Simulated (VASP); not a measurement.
# Sr (Pm-3m) in VASP: single point with LDA

Aim: the single point of Sr with LDA.

All numbers are computed with VASP 6.6.1; they aren't measurements. Logs are shortened: lines on timing, memory, paths and dates and some standing lists are left out, and cuts for length are marked.

## Step 1: The cell of the first run

The structure is cubic, space group Pm-3m (No. 221). The conventional cell has a = 4.114 Å, b = 4.114 Å, c = 4.114 Å, α = 90.00°, β = 90.00°, γ = 90.00°. Sr (site symmetry m-3m) has 6 Sr at 4.11 Å within 5.4 Å.

## Step 2: Single point, LDA

Contents of INCAR:

```
SYSTEM = Sr
PREC     = Accurate       ! precision mode
ENCUT    = 500            ! plane-wave cutoff, eV
EDIFF    = 1E-6           ! SCF threshold, eV
ISMEAR   = 1              ! smearing method
SIGMA    = 0.1            ! smearing width, eV
LREAL    = .FALSE.        ! projectors in reciprocal space
LASPH    = .TRUE.         ! aspherical terms in the spheres
NELM     = 120            ! most SCF steps
ALGO     = Normal         ! electronic algorithm
ISIF     = 2              ! what is computed and relaxed
LWAVE    = .FALSE.        ! write WAVECAR
LCHARG   = .FALSE.        ! write CHGCAR
GGA      = CA             ! functional
NBANDS   = 11             ! bands
GGA_COMPAT= .FALSE.
```

Contents of KPOINTS:

```
Automatic mesh
0
G
  4 4 4
  0 0 0
```

Contents of POSCAR:

```
Sr
1.0
    4.1138000000      0.0000000000      0.0000000000
    0.0000000000      4.1138000000      0.0000000000
    0.0000000000      0.0000000000      4.1138000000
Sr
1
Direct
    0.5000000000      0.5000000000      0.5000000000
```

Potentials or basis: VASP PAW LDA potentials, release 64 (Sr_sv).

Started as:

```console
$ cat potpaw_LDA.64/Sr_sv/POTCAR > POTCAR
$ mpirun -np 1 vasp_std > vasp.out
```

OUTCAR:

```text
SYSTEM = Sr
   PREC = Accurate
   ENCUT = 500
   EDIFF = 1E-6
   ISMEAR = 1
   LREAL = .FALSE.
   LASPH = .TRUE.
   NELM = 120
   ISIF = 2
   GGA = CA

 ion  position               nearest neighbor table
   1  0.500  0.500  0.500-

  LATTYP: Found a simple cubic cell.
 ALAT       =     4.1138000000

  Lattice vectors:

 A1 = (   4.1138000000,   0.0000000000,   0.0000000000)
 A2 = (   0.0000000000,   4.1138000000,   0.0000000000)
 A3 = (   0.0000000000,   0.0000000000,   4.1138000000)

Analysis of symmetry for initial positions (statically):
=====================================================================
 Subroutine PRICEL returns:
 Original cell was already a primitive cell.

 Routine SETGRP: Setting up the symmetry group for a
 simple cubic supercell.

 Subroutine GETGRP returns: Found 48 space group operations
 (whereof 48 operations were pure point group operations)
 out of a pool of 48 trial point group operations.

The static configuration has the point symmetry O_h .

Analysis of symmetry for dynamics (positions and initial velocities):
=====================================================================
 Subroutine PRICEL returns:
 Original cell was already a primitive cell.

 Routine SETGRP: Setting up the symmetry group for a
 simple cubic supercell.

 Subroutine GETGRP returns: Found 48 space group operations
 (whereof 48 operations were pure point group operations)
 out of a pool of 48 trial point group operations.

The dynamic configuration has the point symmetry O_h .

 Subroutine INISYM returns: Found 48 space group operations
 (whereof 48 operations are pure point group operations),
 and found     1 'primitive' translations

----------------------------------------------------------------------------------------

                                     Primitive cell

  volume of cell :      69.6193

  direct lattice vectors                    reciprocal lattice vectors
     4.113800000  0.000000000  0.000000000     0.243084253  0.000000000  0.000000000
     0.000000000  4.113800000  0.000000000     0.000000000  0.243084253  0.000000000
     0.000000000  0.000000000  4.113800000     0.000000000  0.000000000  0.243084253

  length of vectors
     4.113800000  4.113800000  4.113800000     0.243084253  0.243084253  0.243084253

  position of ions in fractional coordinates (direct lattice)
     0.500000000  0.500000000  0.500000000

  ion indices of the primitive-cell ions
   primitive index   ion index
                 1           1

----------------------------------------------------------------------------------------

 KPOINTS: Automatic mesh

Automatic generation of k-mesh.
 Grid dimensions read from file:
 generate k-points for:    4    4    4

 Generating k-lattice:

  Cartesian coordinates                     Fractional coordinates (reciprocal lattice)
     0.060771063  0.000000000  0.000000000     0.250000000  0.000000000  0.000000000
     0.000000000  0.060771063  0.000000000     0.000000000  0.250000000  0.000000000
     0.000000000  0.000000000  0.060771063     0.000000000  0.000000000  0.250000000

  Length of vectors
     0.060771063  0.060771063  0.060771063

  Shift w.r.t. Gamma in fractional coordinates (k-lattice)
     0.000000000  0.000000000  0.000000000

 Subroutine IBZKPT returns following result:
 ===========================================

 Found     10 irreducible k-points:

 Following reciprocal coordinates:
            Coordinates               Weight
  0.000000  0.000000  0.000000      1.000000
  0.250000  0.000000  0.000000      6.000000
  0.500000  0.000000  0.000000      3.000000
  0.250000  0.250000  0.000000     12.000000
  0.500000  0.250000  0.000000     12.000000
  0.500000  0.500000  0.000000      3.000000
  0.250000  0.250000  0.250000      8.000000
  0.500000  0.250000  0.250000     12.000000
  0.500000  0.500000  0.250000      6.000000
  0.500000  0.500000  0.500000      1.000000
   k-points           NKPTS =     10   k-points in BZ     NKDIM =     10   number of bands    NBANDS=     11
   number of dos      NEDOS =    301   number of ions     NIONS =      1
   total plane-waves  NPLWV =  27000
   dimension x,y,z NGX =    30 NGY =   30 NGZ =   30
   dimension x,y,z NGXF=    60 NGYF=   60 NGZF=   60
   ions per type =               1
   NGX,Y,Z   is equivalent  to a cutoff of  12.12, 12.12, 12.12 a.u.
   NGXF,Y,Z  is equivalent  to a cutoff of  24.25, 24.25, 24.25 a.u.
 SYSTEM =  Sr
   PREC   = accura    normal or accurate (medium, high low for compatibility)
   ISTART =      0    job   : 0-new  1-cont  2-samecut
   ICHARG =      2    charge: 1-file 2-atom 10-const
   ISPIN  =      1    spin polarized calculation?
   LNONCOLLINEAR =      F non collinear calculations
   LSORBIT =      F    spin-orbit coupling
   LASPH  =      T    aspherical Exc in radial PAW
   ENCUT  =  500.0 eV  36.75 Ry    6.06 a.u.   7.50  7.50  7.50*2*pi/ulx,y,z
   NELM   =    120;   NELMIN=  2; NELMDL= -5     # of ELM steps
   EDIFF  = 0.1E-05   stopping-criterion for ELM
   LREAL  =      F    real-space projection
   EDIFFG = 0.1E-04   stopping-criterion for IOM
   NSW    =      0    number of steps for IOM
   IBRION =     -1    ionic relax: 0-MD 1-quasi-New 2-CG
   NFREE  =      0    steps in history (QN), initial steepest desc. (CG)
   ISIF   =      2    stress and relaxation
   ISYM   =      2    0-nonsym 1-usesym 2-fastsym
   POTIM  = 0.5000    time-step for ionic-motion
   TEBEG  =    0.0;   TEEND  =   0.0 temperature during run
   PSTRESS=    0.0 pullay stress
   NELECT =      10.0000    total number of electrons
   NUPDOWN=      -1.0000    fix difference up-down
   EMIN   =  10.00;   EMAX   =-10.00  energy-range for DOS
   EFERMI =   0.00;   METHOD = LEGACY
   ISMEAR =     1;   SIGMA  =   0.10  broadening in eV -4-tet -1-fermi 0-gaus
   EFERMI_NEDOS =   21; number of points for ismear=-14 and -15
   IALGO  =     38    algorithm
   IMIX   =      4    mixing-type and parameters
     AMIX     =   0.40;   BMIX     =  1.00
     AMIX_MAG =   1.60;   BMIX_MAG =  1.00
  volume/ion in A,a.u.               =      69.62       469.81
  Fermi-wavevector in a.u.,A,eV,Ry     =   0.857363  1.620182 10.001264  0.735072
  Thomas-Fermi vector in A             =   1.974406
   LORBIT       =      0    0 simple, 1 ext, 2 COOP (PROOUT), +10 PAW based schemes
   GGA     = CA    functional components
   LHFCALC =     F    Hartree Fock is set to
   AEXX    =    0.0000 exact exchange contribution
   IVDW    =     0    specifies the selected vdW correction
   LEPSILON=     F    determine dielectric tensor
   LRPA    =     F    only Hartree local field effects (RPA)
 non-spin polarized calculation
 Methfessel and Paxton  Order N= 1 SIGMA  =   0.10
  energy-cutoff  :      500.00
  volume of cell :       69.62
 maximum number of plane-waves:      1800
   NGX = 15   NGY = 15   NGZ = 15

 number of electron      10.0000000 magnetization

 Free energy of the ion-electron system (eV)
  ---------------------------------------------------
  ext. energy  EPLUGINS =         0.00000000
  ---------------------------------------------------
  free energy    TOTEN  =        -1.31445973 eV

  energy without entropy =       -1.31483758  energy(sigma->0) =       -1.31458568

 E-fermi :   0.5439     XC(G=0):  -6.8331

 val. band max:        0.3791718011   @ k =   0.5000   0.2500   0.0000
 cond. band min:       0.5619708120   @ k =   0.5000   0.2500   0.2500
 fundamental gap:      0.1827990108
 Fermi energy:         0.5438562069

 k-point     1 :       0.0000    0.0000    0.0000
  band No.  band energies     occupation
      1     -36.4255      2.00000
      2     -18.4105      2.00000
      3     -18.4105      2.00000
      4     -18.4105      2.00000
      5      -2.6086      2.00000
      6       1.2204     -0.00000
      7       1.2204     -0.00000
      8       4.6388      0.00000
      9       4.6388      0.00000
     10       4.6388      0.00000
     11       6.8769      0.00000

 k-point     2 :       0.2500    0.0000    0.0000
  band No.  band energies     occupation
      1     -36.4216      2.00000
      2     -18.4853      2.00000
      3     -18.4044      2.00000
      4     -18.4044      2.00000
      5      -1.9620      2.00000
      6       1.2500     -0.00000
      7       1.4244     -0.00000
      8       3.7571      0.00000
      9       3.7571      0.00000
     10       4.7099      0.00000
     11       5.2771      0.00000

 k-point     3 :       0.5000    0.0000    0.0000
  band No.  band energies     occupation
      1     -36.4178      2.00000
      2     -18.5585      2.00000
      3     -18.3982      2.00000
      4     -18.3982      2.00000
      5      -0.7889      2.00000
      6       0.3505      2.01971
      7       1.6610     -0.00000
      8       3.2094      0.00000
      9       3.2094      0.00000
     10       4.7839      0.00000
     11       5.5372      0.00000

 k-point     4 :       0.2500    0.2500    0.0000
  band No.  band energies     occupation
      1     -36.4178      2.00000
      2     -18.4793      2.00000
      3     -18.4764      2.00000
      4     -18.3983      2.00000
      5      -1.3296      2.00000
      6       1.3676     -0.00000
      7       1.6999     -0.00000
      8       2.7786      0.00000
      9       3.7827      0.00000
     10       4.0303      0.00000
     11       6.1324      0.00000
[... 43 lines left out ...]
 k-point     8 :       0.5000    0.2500    0.2500
  band No.  band energies     occupation
      1     -36.4102      2.00000
      2     -18.5416      2.00000
      3     -18.4647      2.00000
      4     -18.4621      2.00000
      5       0.5620      0.69891
      6       0.6652     -0.07087
      7       1.9786     -0.00000
      8       2.5073     -0.00000
      9       3.1298      0.00000
     10       3.8528      0.00000
     11       5.6609      0.00000

 k-point     9 :       0.5000    0.5000    0.2500
  band No.  band energies     occupation
      1     -36.4065      2.00000
      2     -18.5332      2.00000
      3     -18.5332      2.00000
      4     -18.4564      2.00000
      5       0.7156     -0.03563
      6       1.6351     -0.00000
      7       1.6351     -0.00000
      8       2.0665     -0.00000
      9       4.1342      0.00000
     10       4.1342      0.00000
     11       5.5451      0.00000

 k-point    10 :       0.5000    0.5000    0.5000
  band No.  band energies     occupation
      1     -36.4027      2.00000
      2     -18.5251      2.00000
      3     -18.5251      2.00000
      4     -18.5251      2.00000
      5       1.1816     -0.00000
      6       1.1816     -0.00000
      7       1.1816     -0.00000
      8       4.5209      0.00000
      9       4.5209      0.00000
     10       4.5209      0.00000
     11       4.9562      0.00000

------------------------ aborting loop because EDIFF is reached ----------------------------------------

  FORCE on cell =-STRESS in cart. coord.  units (eV):
  Direction    XX          YY          ZZ          XY          YZ          ZX
  --------------------------------------------------------------------------------------
  -------------------------------------------------------------------------------------
  Total       -0.8263967     -0.8263967     -0.8263967      0.0000000      0.0000000      0.0000000
  in kB      -19.0182098    -19.0182098    -19.0182098      0.0000000      0.0000000      0.0000000
  external PRESSURE =     -19.0182098 kB  Pullay stress =       0.0000000 kB

 VOLUME and BASIS-vectors are now :
 -----------------------------------------------------------------------------
  energy-cutoff  :      500.00
  volume of cell :       69.62
      direct lattice vectors                 reciprocal lattice vectors
     4.113800000  0.000000000  0.000000000     0.243084253  0.000000000  0.000000000
     0.000000000  4.113800000  0.000000000     0.000000000  0.243084253  0.000000000
     0.000000000  0.000000000  4.113800000     0.000000000  0.000000000  0.243084253

 POSITION                                       TOTAL-FORCE (eV/Angst)
 -----------------------------------------------------------------------------------
      2.05690      2.05690      2.05690         0.000000      0.000000      0.000000
 -----------------------------------------------------------------------------------
    total drift:                                0.000000      0.000000      0.000000

  FREE ENERGIE OF THE ION-ELECTRON SYSTEM (eV)
  ---------------------------------------------------
  free  energy   TOTEN  =        -1.3144597310 eV

  energy  without entropy=       -1.3148375750  energy(sigma->0) =       -1.31458568
```

It took 3.1 s on 1 thread of Intel Xeon 6975P-C (Granite Rapids), shared host; peak memory 0.14 GiB.

What came out:

```yaml
Free_energy: -1.3145 eV
Pressure: -1.9 GPa
Band_gap_on_the_k_mesh: zero (band 5 reaches 1.18 eV, above the bottom of band 6 at 0.35 eV)
```

Caveat: the k points lie up to 0.38 Å⁻¹ apart.
